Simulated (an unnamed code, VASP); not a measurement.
One calculation of ZrTl3B2, two programs

Contents of INCAR:

```
SYSTEM = ZrTl3B2
ALGO = Normal
EDIFF = 1E-7
EDIFFG = -0.01
ENCUT = 600
GGA = PE
IBRION = 2
ISIF = 3
ISMEAR = 0
LASPH = .True.
LCHARG = .False.
LDAU = .True.
LDAUJ = 0 0 0
LDAUL = -1 -1 2
LDAUPRINT = 1
LDAUTYPE = 2
LDAUU = 0 0 8
LMAXMIX = 4
LREAL = .False.
LWAVE = .False.
NELM = 150
NSW = 60
PREC = Accurate
SIGMA = 0.0655
```

File KPOINTS:

```
k-points
0
Gamma
  4 4 5
  0 0 0
```

Contents of POSCAR:

```
ZrTl3B2
1.0
    2.9427170000      5.0969330000      0.0000000000
   -2.9427170000      5.0969330000      0.0000000000
    0.0000000000      0.0000000000      3.6917730000
B Tl Zr
2 3 1
Direct
    0.3333000000      0.3334000000      0.0000000000
    0.6666000000      0.6667000000      0.0000000000
    0.5000000000      0.5000000000      0.5000000000
    0.5000000000      0.0000000000      0.5000000000
    0.0000000000      0.5000000000      0.5000000000
    0.0000000000      0.0000000000      0.0000000000
```

Input for the unnamed code:

```yaml
crystal:
  lattice:
    - [2.942717, 5.096933, 0.0]
    - [-2.942717, 5.096933, 0.0]
    - [0.0, 0.0, 3.691773]
  atoms:
    - { symbol: B, position: [0.3333, 0.3334, 0.0] }
    - { symbol: B, position: [0.6666, 0.6667, 0.0] }
    - { symbol: Tl, position: [0.5, 0.5, 0.5] }
    - { symbol: Tl, position: [0.5, 0.0, 0.5] }
    - { symbol: Tl, position: [0.0, 0.5, 0.5] }
    - { symbol: Zr, position: [0.0, 0.0, 0.0] }
  symmetry: { tolerance: 0.0003 }
kpoints:
  mp_grid: { grid: [4, 4, 5], shift: [0, 0, 0] }
magnetization:
  spin_polarized: false
scf:
  occupations: { method: gaussian, width: 0.0655 }
  mixing: { preconditioner: none }
hamiltonian:
  pseudopotentials: { kind: paw }
  xc: pbe
  hubbard: { sites: [{ species: Zr, l: d, u_eff: 8.0 }], double_counting: fll }
basis:
  ecutwfc: 420
output:
  forces: true
  stress: true
  eigenvalues: true
relax:
  max_steps: 40
  cell: {}
```

Alike in both runs: task relaxation of cell and atoms; functional PBE; k mesh 4 × 4 × 5; occupations gaussian, width 0.0655 eV; no spin polarisation; Hubbard terms Zr d U = 8.0 eV.

|  | VASP | unnamed code |
| --- | --- | --- |
| version | VASP 6.6.1 | unnamed code |
| potentials or method | VASP PAW PBE potentials, release 64 (B, Tl_d, Zr_sv), cutoff 600 eV | PAW plane waves |
| valence electrons in the cell | 57 | 57 |

|  | VASP | unnamed code | unnamed code less VASP |
| --- | --- | --- | --- |
| gap on the k mesh at the Fermi level, each at its own relaxed structure (eV) | none | none | - |
| relaxed volume (Å³/atom) | 21.28 | 23.87 | +2.590 |
| relaxed length of the cell vector where the two differ most in proportion (Å) | 6.377 | 6.835 | +0.4577 |

The programs project onto different local orbitals, so the same U acts differently, and such runs can settle in different states. A gap of «none» marks a metal or a gap that the smearing closes. The unnamed code's warnings: filled band counts differ across k points, structure snapped to symmetry.

Spin-orbit coupling is off throughout. Noted on VASP's run: the volume moved by over 15 %.
